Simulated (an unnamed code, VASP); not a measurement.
## Cu in VASP and in the unnamed code

Contents of INCAR:

```
PREC     = Accurate       # precision mode
ENCUT    = 520            # plane-wave cutoff, eV
EDIFF    = 1E-6           # SCF threshold, eV
ISMEAR   = 0              # smearing method
SIGMA    = 0.15           # smearing width, eV
LREAL    = False          # projectors in reciprocal space
LASPH    = True           # aspherical terms in the spheres
NELM     = 60             # most SCF steps
ALGO     = Fast           # electronic algorithm
ISIF     = 2              # what is computed and relaxed
LWAVE    = False          # write WAVECAR
LCHARG   = False          # write CHGCAR
GGA      = PE             # functional
NBANDS   = 18             # bands
```

KPOINTS

```
Automatic mesh
0
Gamma
  18 18 18
```

File POSCAR:

```
Cu
1.0
    1.2386412945     -4.0308860292      0.0000000000
    1.2386412945      4.0308860292      0.0000000000
    0.0000000000      0.0000000000      2.5142119659
Cu
2
Direct
    0.1340351705      0.8659648295      0.2176638243
    0.8659648295      0.1340351705      0.7823361757
```

Input for the unnamed code:

```yaml
crystal:
  lattice:
    - [1.2386412945, -4.0308860292, 0.0]
    - [1.2386412945, 4.0308860292, 0.0]
    - [0.0, 0.0, 2.5142119659]
  atoms:
    - { symbol: Cu, position: [0.1340351705, 0.8659648295, 0.2176638243] }
    - { symbol: Cu, position: [0.8659648295, 0.1340351705, 0.7823361757] }
basis:
  ecutwfc: 520.0
kpoints:
  mp_grid: { grid: [18, 18, 18] }
hamiltonian:
  xc: pbe
  pseudopotentials: { kind: paw, paw: { folder: soft_1 } }
scf:
  occupations: { method: gaussian, width: 0.15 }
output:
  forces: true
  stress: true
  eigenvalues: true
  write_density: true
  write_potential: true
  elf: true
  volumetric_format: npy
```

Change from the starting cell: mode 4 frozen in at +0.000 Å and mode 5 at -0.081 Å (largest displacements).

Alike in both runs: task single point; functional PBE; k mesh 18 × 18 × 18; occupations gaussian, width 0.15 eV; no spin polarisation.

|  | VASP | unnamed code |
| --- | --- | --- |
| version | VASP 6.6.1 | unnamed code |
| potentials or method | VASP PAW PBE potentials, release 64 (Cu) | scalar-relativistic, plane waves, PAW |
| plane-wave cutoff (eV) | 520 | 520 |
| valence electrons in the cell | 22 | 38 |

```tsv
	VASP	unnamed code	unnamed code less VASP
gap on the k mesh at the Fermi level (eV)	none	none	-
pressure (GPa)	2.2	0.7	-1.48
traceless stress, the component that is largest in VASP (GPa)	0.98	0.94	-0.045
rms of the force components (eV/Å)	0.237	0.236	-0.0012
```

Atom by atom the forces differ by 0.003 eV/Å (rms over components). A gap of «none» marks a metal or a gap that the smearing closes. VASP's potentials hold 22 valence electrons a cell and the unnamed code's 38, so a difference there can come from the potentials and not from the codes.

Run times:

|  | VASP | unnamed code |
| --- | --- | --- |
| wall time | not given | 79 s |
| run on | 1 core | 2 threads |
| processor | Intel Xeon 6975P-C (Granite Rapids) | Arm Neoverse N1 |
| launch command | `mpirun -np 1 vasp_std > vasp.out` | `dft run input.yaml --threads 2 --pin off --max-ram 4096MiB --backend cpu --events-out ev --progress --plain --runs-dir out` |

Each time is that of a single run on a shared host, so it is rough. A time includes anything else that the run computed. The unnamed code was a development build. These times show the scale of the cost.
